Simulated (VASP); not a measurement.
# WS2 (R3m) in VASP: a series of runs

The runs below take WS2 through single point, relaxation of cell and atoms, with PBE+D3(BJ).

All numbers are computed with VASP 6.6.1; they aren't measurements. Logs are shortened: lines on timing, memory, paths and dates and some standing lists are left out, and cuts for length are marked.

## Step 1: The cell of the first run

Symmetry: R3m, No. 160, trigonal system. Conventional cell: a = 3.157 Å, b = 3.157 Å, c = 18.119 Å, α = 90.00°, β = 90.00°, γ = 120.00°. W (site symmetry 3m) has 6 S at 2.41 Å and 6 W at 3.16 Å within 3.2 Å. S (site symmetry 3m) has 3 W at 2.41 Å and 7 S at 3.15 to 3.16 Å within 3.2 Å. Within 3.2 Å of S (site symmetry 3m) lie 3 W at 2.41 Å and 7 S at 3.15 to 3.16 Å.

## Step 2: Single point, PBE+D3(BJ)

The input, INCAR:

```
SYSTEM = WS2
ALGO     = Normal         ! electronic algorithm
EDIFF    = 1E-6           ! SCF threshold, eV
ENCUT    = 520            ! plane-wave cutoff, eV
GGA      = PE             ! functional
ISIF     = 2              ! what is computed and relaxed
ISMEAR   = 0              ! smearing method
IVDW     = 12             ! dispersion correction
LASPH    = .True.         ! aspherical terms in the spheres
LCHARG   = .False.        ! write CHGCAR
LREAL    = .False.        ! projectors in reciprocal space
LWAVE    = .False.        ! write WAVECAR
NBANDS   = 20             ! bands
NELM     = 80             ! most SCF steps
PREC     = Accurate       ! precision mode
SIGMA    = 0.02           ! smearing width, eV
```

The input, KPOINTS:

```
k-points
0
Gamma
  12 12 12
  0 0 0
```

The input, POSCAR:

```
WS2
1.0
    1.5785988138      0.9114044501      6.0395756060
   -1.5785988138      0.9114044501      6.0395756060
    0.0000000000     -1.8228089002      6.0395756060
W S
1 2
Direct
   -0.0006559581     -0.0006559581     -0.0006559581
    0.7527816504      0.7527816504      0.7527816504
    0.5791743077      0.5791743077      0.5791743077
```

Potentials or basis: VASP PAW PBE potentials, release 64 (W_sv, S).

On the command line:

```bash
$ cat potpaw_PBE.64/W_sv/POTCAR potpaw_PBE.64/S/POTCAR > POTCAR
$ mpirun -np 1 vasp_std > vasp.out
```

OUTCAR:

```text
SYSTEM = WS2
   EDIFF = 1E-6
   ENCUT = 520
   GGA = PE
   ISIF = 2
   ISMEAR = 0
   IVDW = 12
   LASPH = .True.
   LREAL = .False.
   NELM = 80
   PREC = Accurate
 IVDW          = 12

 ion  position               nearest neighbor table
   1  0.999  0.999  0.999-   2 2.41   2 2.41   2 2.41   3 2.41   3 2.41   3 2.41
   2  0.753  0.753  0.753-   1 2.41   1 2.41   1 2.41
   3  0.579  0.579  0.579-   1 2.41   1 2.41   1 2.41

  LATTYP: Found a trigonal (rhomboedric) cell.
 ALAT       =     6.3086532467
 COS(alpha) =     0.8747723515

  Lattice vectors:

 A1 = (   1.5785988138,   0.9114044501,   6.0395756060)
 A2 = (  -1.5785988138,   0.9114044501,   6.0395756060)
 A3 = (   0.0000000000,  -1.8228089002,   6.0395756060)

Analysis of symmetry for initial positions (statically):
=====================================================================
 Subroutine PRICEL returns:
 Original cell was already a primitive cell.

 Routine SETGRP: Setting up the symmetry group for a
 trigonal (rhombohedral) supercell.

 Subroutine GETGRP returns: Found  6 space group operations
 (whereof  6 operations were pure point group operations)
 out of a pool of 12 trial point group operations.

The static configuration has the point symmetry C_3v.

Analysis of symmetry for dynamics (positions and initial velocities):
=====================================================================
 Subroutine PRICEL returns:
 Original cell was already a primitive cell.

 Routine SETGRP: Setting up the symmetry group for a
 trigonal (rhombohedral) supercell.

 Subroutine GETGRP returns: Found  6 space group operations
 (whereof  6 operations were pure point group operations)
 out of a pool of 12 trial point group operations.

The dynamic configuration has the point symmetry C_3v.

 Subroutine INISYM returns: Found  6 space group operations
 (whereof  6 operations are pure point group operations),
 and found     1 'primitive' translations

----------------------------------------------------------------------------------------

                                     Primitive cell

  volume of cell :      52.1363

  direct lattice vectors                    reciprocal lattice vectors
     1.578598814  0.911404450  6.039575606     0.316736587  0.182867954  0.055191516
    -1.578598814  0.911404450  6.039575606    -0.316736587  0.182867954  0.055191516
     0.000000000 -1.822808900  6.039575606     0.000000000 -0.365735907  0.055191516

  length of vectors
     6.308653247  6.308653247  6.308653247     0.369876814  0.369876814  0.369876814

  position of ions in fractional coordinates (direct lattice)
     0.999344042  0.999344042  0.999344042
     0.752781650  0.752781650  0.752781650
     0.579174308  0.579174308  0.579174308

  ion indices of the primitive-cell ions
   primitive index   ion index
                 1           1
                 2           2
                 3           3

----------------------------------------------------------------------------------------

 KPOINTS: k-points

Automatic generation of k-mesh.
 Grid dimensions read from file:
 generate k-points for:   12   12   12

 Generating k-lattice:

  Cartesian coordinates                     Fractional coordinates (reciprocal lattice)
     0.026394716  0.015238996  0.004599293     0.083333333  0.000000000  0.000000000
    -0.026394716  0.015238996  0.004599293     0.000000000  0.083333333  0.000000000
     0.000000000 -0.030477992  0.004599293     0.000000000  0.000000000  0.083333333

  Length of vectors
     0.030823068  0.030823068  0.030823068

  Shift w.r.t. Gamma in fractional coordinates (k-lattice)
     0.000000000  0.000000000  0.000000000

 Subroutine IBZKPT returns following result:
 ===========================================

 Found    189 irreducible k-points:

 Following reciprocal coordinates:
            Coordinates               Weight
  0.000000  0.000000  0.000000      1.000000
  0.083333  0.000000 -0.000000      6.000000
  0.166667 -0.000000  0.000000      6.000000
  0.250000 -0.000000 -0.000000      6.000000
  0.333333 -0.000000  0.000000      6.000000
  0.416667 -0.000000 -0.000000      6.000000
[... 16 lines left out ...]
  0.500000  0.166667 -0.000000     12.000000
 -0.416667  0.166667  0.000000     12.000000
 [... further k-points ...]
   k-points           NKPTS =    189   k-points in BZ     NKDIM =    189   number of bands    NBANDS=     20
   number of dos      NEDOS =    301   number of ions     NIONS =      3
   total plane-waves  NPLWV = 110592
   dimension x,y,z NGX =    48 NGY =   48 NGZ =   48
   dimension x,y,z NGXF=    96 NGYF=   96 NGZF=   96
   ions per type =               1   2
   NGX,Y,Z   is equivalent  to a cutoff of  12.65, 12.65, 12.65 a.u.
   NGXF,Y,Z  is equivalent  to a cutoff of  25.30, 25.30, 25.30 a.u.
 SYSTEM =  WS2
   PREC   = accura    normal or accurate (medium, high low for compatibility)
   ISTART =      0    job   : 0-new  1-cont  2-samecut
   ICHARG =      2    charge: 1-file 2-atom 10-const
   ISPIN  =      1    spin polarized calculation?
   LNONCOLLINEAR =      F non collinear calculations
   LSORBIT =      F    spin-orbit coupling
   LASPH  =      T    aspherical Exc in radial PAW
   ENCUT  =  520.0 eV  38.22 Ry    6.18 a.u.  11.73 11.73 11.73*2*pi/ulx,y,z
   NELM   =     80;   NELMIN=  2; NELMDL= -5     # of ELM steps
   EDIFF  = 0.1E-05   stopping-criterion for ELM
   LREAL  =      F    real-space projection
[... 7 lines left out ...]
   TEBEG  =    0.0;   TEEND  =   0.0 temperature during run
   PSTRESS=    0.0 pullay stress
   NELECT =      26.0000    total number of electrons
   NUPDOWN=      -1.0000    fix difference up-down
   EMIN   =  10.00;   EMAX   =-10.00  energy-range for DOS
   EFERMI =   0.00;   METHOD = LEGACY
   ISMEAR =     0;   SIGMA  =   0.02  broadening in eV -4-tet -1-fermi 0-gaus
   EFERMI_NEDOS =   21; number of points for ismear=-14 and -15
   IALGO  =     38    algorithm
   IMIX   =      4    mixing-type and parameters
     AMIX     =   0.40;   BMIX     =  1.00
     AMIX_MAG =   1.60;   BMIX_MAG =  1.00
  volume/ion in A,a.u.               =      17.38       117.28
  Fermi-wavevector in a.u.,A,eV,Ry     =   1.298232  2.453303 22.931357  1.685407
  Thomas-Fermi vector in A             =   2.429574
   LORBIT       =      0    0 simple, 1 ext, 2 COOP (PROOUT), +10 PAW based schemes
   GGA     = PE    functional components
   LHFCALC =     F    Hartree Fock is set to
   AEXX    =    0.0000 exact exchange contribution
   IVDW    =    12    specifies the selected vdW correction
   LEPSILON=     F    determine dielectric tensor
   LRPA    =     F    only Hartree local field effects (RPA)
 non-spin polarized calculation
 Gauss-broadening in eV      SIGMA  =   0.02
  energy-cutoff  :      520.00
  volume of cell :       52.14
 maximum number of plane-waves:      1421
   NGX = 23   NGY = 23   NGZ = 23

 number of electron      25.9999999 magnetization

 Free energy of the ion-electron system (eV)
  ---------------------------------------------------
  ext. energy  EPLUGINS =         0.00000000
  ---------------------------------------------------
  free energy    TOTEN  =       -23.58827741 eV

  energy without entropy =      -23.58827741  energy(sigma->0) =      -23.58827741

 E-fermi :   7.9730     XC(G=0): -11.1011

 val. band max:        7.8270156797   @ k =   0.5000   0.5000   0.5000
 cond. band min:       8.7595572005   @ k =  -0.1667   0.1667   0.0000
 fundamental gap:      0.9325415209
 Fermi energy:         7.9729582378

 k-point     1 :       0.0000    0.0000    0.0000
  band No.  band energies     occupation
      1     -66.8771      2.00000
      2     -31.1354      2.00000
      3     -30.9574      2.00000
      4     -30.9574      2.00000
      5      -7.9192      2.00000
      6      -5.8620      2.00000
[... 12 lines left out ...]
     19      15.5155      0.00000
     20      16.6694      0.00000

 k-point     2 :       0.0833    0.0000   -0.0000
  band No.  band energies     occupation
      1     -66.8758      2.00000
      2     -31.1309      2.00000
      3     -30.9822      2.00000
      4     -30.9632      2.00000
      5      -7.7995      2.00000
      6      -5.8292      2.00000
[... 12 lines left out ...]
     19      15.9795      0.00000
     20      16.6098      0.00000

 k-point     3 :       0.1667   -0.0000    0.0000
  band No.  band energies     occupation
      1     -66.8723      2.00000
      2     -31.1187      2.00000
      3     -31.0495      2.00000
      4     -30.9788      2.00000
      5      -7.4571      2.00000
      6      -5.7352      2.00000
[... 12 lines left out ...]
     19      16.2076      0.00000
     20      16.8692      0.00000

 k-point     4 :       0.2500   -0.0000   -0.0000
  band No.  band energies     occupation
      1     -66.8677      2.00000
      2     -31.1401      2.00000
      3     -31.1019      2.00000
      4     -31.0002      2.00000
      5      -6.9437      2.00000
      6      -5.5950      2.00000
[... 12 lines left out ...]
     19      15.9480      0.00000
     20      16.6088      0.00000

 k-point     5 :       0.3333   -0.0000    0.0000
  band No.  band energies     occupation
      1     -66.8630      2.00000
      2     -31.2294      2.00000
      3     -31.0852      2.00000
      4     -31.0214      2.00000
      5      -6.3534      2.00000
      6      -5.4394      2.00000
[... 12 lines left out ...]
     19      15.2222      0.00000
     20      15.5735      0.00000
[... 353 lines left out ...]
      6      -5.5688      2.00000
[... 12 lines left out ...]
     19      16.0828      0.00000
     20      16.7051      0.00000

 k-point    22 :       0.4167    0.1667   -0.0000
  band No.  band energies     occupation
      1     -66.8613      2.00000
      2     -31.2292      2.00000
      3     -31.0790      2.00000
      4     -31.0628      2.00000
      5      -6.0876      2.00000
      6      -5.4103      2.00000
[... 12 lines left out ...]
     19      15.8230      0.00000
     20      16.2916      0.00000

 k-point    23 :       0.5000    0.1667   -0.0000
  band No.  band energies     occupation
      1     -66.8583      2.00000
      2     -31.2724      2.00000
      3     -31.0892      2.00000
      4     -31.0683      2.00000
      5      -5.6371      2.00000
      6      -5.2730      2.00000
[... 12 lines left out ...]
     19      15.7300      0.00000
     20      16.1386      0.00000

 k-point    24 :      -0.4167    0.1667    0.0000
  band No.  band energies     occupation
      1     -66.8572      2.00000
      2     -31.2880      2.00000
      3     -31.0990      2.00000
      4     -31.0644      2.00000
      5      -5.4616      2.00000
      6      -5.2124      2.00000
[... 12 lines left out ...]
     19      15.9455      0.00000
     20      16.0765      0.00000

 [... further k-points ...]

------------------------ aborting loop because EDIFF is reached ----------------------------------------

 Edisp (eV)   -1.31030

 E8    (eV) :    -0.5508

  FORCE on cell =-STRESS in cart. coord.  units (eV):
  Direction    XX          YY          ZZ          XY          YZ          ZX
  --------------------------------------------------------------------------------------
  -------------------------------------------------------------------------------------
  Total      -0.00727    -0.00727    -0.01325     0.00000     0.00000     0.00000
  in kB      -0.22353    -0.22353    -0.40711     0.00000     0.00000     0.00000
  external pressure =       -0.28 kB  Pullay stress =        0.00 kB

 VOLUME and BASIS-vectors are now :
 -----------------------------------------------------------------------------
  energy-cutoff  :      520.00
  volume of cell :       52.14
      direct lattice vectors                 reciprocal lattice vectors
     1.578598814  0.911404450  6.039575606     0.316736587  0.182867954  0.055191516
    -1.578598814  0.911404450  6.039575606    -0.316736587  0.182867954  0.055191516
     0.000000000 -1.822808900  6.039575606     0.000000000 -0.365735907  0.055191516

 POSITION                                       TOTAL-FORCE (eV/Angst)
 -----------------------------------------------------------------------------------
      0.00000      0.00000     18.10684         0.000000     -0.000000      0.001081
      0.00000      0.00000     13.63945         0.000000      0.000000     -0.000822
      0.00000      0.00000     10.49390         0.000000      0.000000     -0.000259
 -----------------------------------------------------------------------------------
    total drift:                               -0.000000     -0.000000     -0.000181

  FREE ENERGIE OF THE ION-ELECTRON SYSTEM (eV)
  ---------------------------------------------------
  free  energy   TOTEN  =       -24.8985782529 eV

  energy  without entropy=      -24.8985782529  energy(sigma->0) =      -24.89857825
```

Run time: 4 min. Hardware: 1 thread of Intel Xeon 6975P-C (Granite Rapids), shared host; peak memory 0.44 GiB.

Results:

```yaml
Free_energy: -24.8986 eV
Pressure: 0.0 GPa
Band_gap_on_the_k_mesh: 0.93 eV (least direct gap 1.92 eV)
Dispersion_energy_per_atom: -0.437 eV
```

Caveat: spin-orbit coupling is left out, which moves the levels of the heavy elements. A k mesh can miss the band edges.

## Step 3: Single point, PBE+D3(BJ)

The input, INCAR:

```
SYSTEM = WS2
ALGO = Normal ; EDIFF = 1E-7
ENCUT = 520 ; GGA = PE
ISIF = 2 ; ISMEAR = 0
IVDW = 12 ; LASPH = .TRUE.
LCHARG = .FALSE. ; LREAL = .FALSE.
LWAVE = .FALSE. ; NBANDS = 20
NELM = 80 ; PREC = Accurate
SIGMA = 0.05
```

The input, KPOINTS:

```
k-points
0
G
  12 12 12
  0 0 0
```

Changes to POSCAR since step 2:

```diff
@@ -8,3 +8,3 @@
 Direct
-   -0.0006559581     -0.0006559581     -0.0006559581
+    0.9993440419      0.9993440419      0.9993440419
     0.7527816504      0.7527816504      0.7527816504
```

Potentials or basis: VASP PAW PBE potentials, release 64 (W_sv, S).

On the command line:

```bash
$ cat potpaw_PBE.64/W_sv/POTCAR potpaw_PBE.64/S/POTCAR > POTCAR
$ mpirun -np 1 vasp_std > vasp.out
```

Wall time 4.3 min (1 thread of Intel Xeon 6975P-C (Granite Rapids), shared host); peak memory 0.44 GiB.

The run converged. Its results:

| Item | Value |
| --- | --- |
| Free energy | -24.8986 eV |
| Pressure | 0.0 GPa |
| Band gap on the k mesh | 0.93 eV (least direct gap 1.92 eV) |
| Dispersion energy per atom | -0.437 eV |

Levels at points of the mesh, in eV from the valence-band top:
```tsv
k point	band 10	band 11	band 12	band 13	band 14	band 15	band 16	band 17
(0.00, 0.00, 0.00)	-2.33	-2.33	-1.43	-1.34	2.13	2.13	2.44	2.44
(0.50, 0.00, 0.00)	-4.20	-2.63	-1.84	-1.79	2.27	2.52	3.60	3.71
(0.50, 0.50, 0.00)	-4.09	-3.32	-2.11	-1.62	2.22	2.69	3.14	4.33
(0.50, 0.50, 0.50)	-3.56	-2.28	-2.28	0.00	2.21	2.21	2.30	2.30
```

Caveat: spin-orbit coupling is left out, which moves the levels of the heavy elements. A k mesh can miss the band edges.

## Step 4: Relaxation of cell and atoms, PBE+D3(BJ)

This run uses another cell than the first one, of 17.42 Å³/atom.

The input, INCAR:

```
PREC = Accurate
ENCUT = 600
EDIFF = 1E-6
ISMEAR = 0
SIGMA = 0.02
LREAL = False
LASPH = True
NELM = 60
ALGO = Normal
ISIF = 3
LWAVE = False
LCHARG = False
GGA = PE
IVDW = 12
IBRION = 2
NSW = 100
EDIFFG = -0.005
```

The input, KPOINTS:

```
Automatic mesh
0
Gamma
  12 12 12
```

The input, POSCAR:

```
WS2
1.0
    1.5786122883      0.9114122296      6.0545791574
   -1.5786122883      0.9114122296      6.0545791574
    0.0000000000     -1.8228244592      6.0545791574
W S
1 2
Direct
   -0.0006381090     -0.0006381090     -0.0006381090
    0.7526508554      0.7526508554      0.7526508554
    0.5792872536      0.5792872536      0.5792872536
```

On the command line:

```bash
$ cat potpaw_PBE.64/W_sv/POTCAR potpaw_PBE.64/S/POTCAR > POTCAR
$ mpirun -np 1 vasp_std > vasp.out
```

It took 43 min on 1 thread of Intel Xeon 6975P-C (Granite Rapids), shared host; peak memory 0.55 GiB.

Results (log left out):

```
Free energy                           : -24.8994 eV
Relaxed volume                        : 17.38 Å³/atom
Relaxed cell                          : a = 6.310 Å, b = 6.310 Å, c = 6.310 Å, α = 28.98°, β = 28.98°, γ = 28.98°
Space group after relaxing (to 0.1 Å) : R3m (No. 160)
Energy gained by relaxing             : 0.0 meV/atom
Ionic steps                           : 13
Pressure after relaxing               : 0.0 GPa
Largest force after relaxing          : 0.003 eV/Å
Band gap on the k mesh                : 0.93 eV (least direct gap 1.92 eV)
Dispersion energy per atom            : -0.437 eV
```

Forces on the atoms (eV/Å):
```
W    0.000  0.000  0.003
S    0.000  0.000 -0.003
S    0.000  0.000  0.000
```

Final structure:
```
W S
1.0
     1.57861    0.91141    6.04082
    -1.57861    0.91141    6.04082
     0.00000   -1.82283    6.04082
W S
1 2
Cartesian
  0.0000 0.0000 18.1105
  0.0000 0.0000 13.6420
  0.0000 0.0000 10.4964
```

Levels at points of the mesh, in eV from the valence-band top:
```csv
k point,band 10,band 11,band 12,band 13,band 14,band 15,band 16,band 17
"(0.00, 0.00, 0.00)",-2.33,-2.33,-1.43,-1.33,2.13,2.13,2.44,2.44
"(0.50, 0.00, 0.00)",-4.20,-2.63,-1.84,-1.79,2.28,2.52,3.60,3.71
"(0.50, 0.50, 0.00)",-4.09,-3.32,-2.10,-1.62,2.22,2.69,3.14,4.33
"(0.50, 0.50, 0.50)",-3.56,-2.28,-2.28,0.00,2.22,2.22,2.30,2.30
```

Caveat: spin-orbit coupling is left out, which moves the levels of the heavy elements. PBE gaps usually lie below the measured ones, often by a third to a half.

## Step 5: Summary

```tsv
task	cell	cutoff (eV)	smearing	gap on the mesh (eV)	pressure (GPa)
single point	a = 6.309 Å, angles 29.0°, 3 atoms, atomic positions A	520	gaussian 0.02 eV	0.93	0.0
single point	a = 6.309 Å, angles 29.0°, 3 atoms, atomic positions A	520	gaussian 0.05 eV	0.93	0.0
relaxation of cell and atoms	relaxed from a = 6.323 Å, angles 28.9°, 3 atoms, atomic positions B	600	gaussian 0.02 eV	0.93	0.0
```

Alike in all rows: level PBE+D3(BJ); potentials or basis VASP PAW PBE potentials, release 64 (W_sv, S); no spin polarisation; k mesh 12 × 12 × 12.

Caveats: spin-orbit coupling is left out, which moves the levels of the heavy elements.

Absolute energies hang on the potentials; compare differences alone.
